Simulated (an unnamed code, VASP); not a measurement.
## Two plane-wave programs on Cd4S3

```
Cd S
1.0
     4.09871    0.00000    0.00000
    -2.04935    3.54958    0.00000
     0.00000    0.00000   12.72325
Cd S
4 3
Direct
  0.00000 0.00000 0.55592
  0.33333 0.66667 0.84565
  0.33333 0.66667 0.28185
  0.00000 0.00000 0.00566
  0.33333 0.66667 0.48115
  0.00000 0.00000 0.75583
  0.00000 0.00000 0.20755
```

Alike in both runs: functional PBE; k mesh 12 × 12 × 4; occupations gaussian, width 0.01 eV; no spin polarisation.

The unnamed code relaxed the structure, and its values are those at the end. VASP's run is a single point on that final structure, the one shown.

```csv
,VASP,unnamed code
version,VASP 6.6.1,unnamed code
potentials or method,"VASP PAW PBE potentials, release 64 (Cd, S)","scalar-relativistic, plane waves, PAW"
plane-wave cutoff (eV),520,420
valence electrons in the cell,66,98
```

```tsv
	VASP	unnamed code	unnamed code less VASP
gap on the k mesh at the Fermi level (eV)	0.05	0.05	-0.002
least direct gap on the mesh (eV)	0.24	0.24	-0.003
pressure (GPa)	0.3	0.0	-0.27
rms of the force components (eV/Å)	0.006	0.000	-0.0054
```

VASP's potentials hold 66 valence electrons a cell and the unnamed code's 98, so a difference there can come from the potentials and not from the codes.

Run times:

- unnamed code: 73 s of wall time on 3 threads of an Arm Neoverse V2, started by `dft run input.yaml --threads 3 --pin off --max-ram 7680MiB --backend cpu --events-out ev --progress --plain --runs-dir out`.

Each time is that of a single run on a host shared with other jobs, which can slow it. The unnamed code's time covers its whole relaxation, of 4 steps. The unnamed code was a development build. These times show the scale of the cost.
